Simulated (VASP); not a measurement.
Input of a VASP 6.6.1 run:

Contents of INCAR:

```
PREC = Accurate
ENCUT = 500
EDIFF = 1E-6
ISMEAR = 0
SIGMA = 0.1
LREAL = False
LASPH = True
NELM = 120
ALGO = Normal
ISIF = 2
LWAVE = False
LCHARG = False
GGA = PE
NBANDS = 34
GGA_COMPAT = False
```

The input KPOINTS:

```
Automatic mesh
0
Gamma
  4 4 4
```

Contents of POSCAR:

```
In3B2H3
1.0
    2.6173671324     -2.9005803811      0.0000000000
    2.6173671324      2.9005803811      0.0000000000
    0.0000000000      0.0000000000      7.2680285747
In B H
3 2 3
Direct
    0.0000000000      0.0000000000      0.7622020269
    0.0000000000      0.0000000000      0.2377979731
    0.5000000000      0.5000000000      0.0000000000
    0.6415913490      0.3584086510      0.5000000000
    0.3584086510      0.6415913490      0.5000000000
    0.0000000000      0.5000000000      0.5000000000
    0.5000000000      0.0000000000      0.5000000000
    0.0000000000      0.0000000000      0.5000000000
```

Potentials or basis: VASP PAW PBE potentials, release 64 (In_d, B, H).

Run with:

```sh
$ cat potpaw_PBE.64/In_d/POTCAR potpaw_PBE.64/B/POTCAR potpaw_PBE.64/H/POTCAR > POTCAR
$ mpirun -np 1 vasp_std > vasp.out
```

Task: Estimate the band gap on the k mesh.

Result: Zero (bands 24 and 25 overlap by 1.44 eV).

Task: Estimate the largest force.

Result: 0.479 eV/Å.

Stress tensor (GPa, compression positive):
```
-1.13  0.00  0.00
 0.00  1.56  0.00
 0.00  0.00  4.18
```

Caveat: the k points lie up to 0.40 Å⁻¹ apart, too coarse for converged energies and pressures of a metal; spin-orbit coupling is left out, which moves the levels of the heavy elements.

Cost: the PBE single point behind this (8 atoms in its input) took 70 s on one MPI rank of Intel Xeon (Emerald Rapids). The host was shared with other jobs, which can slow a run.
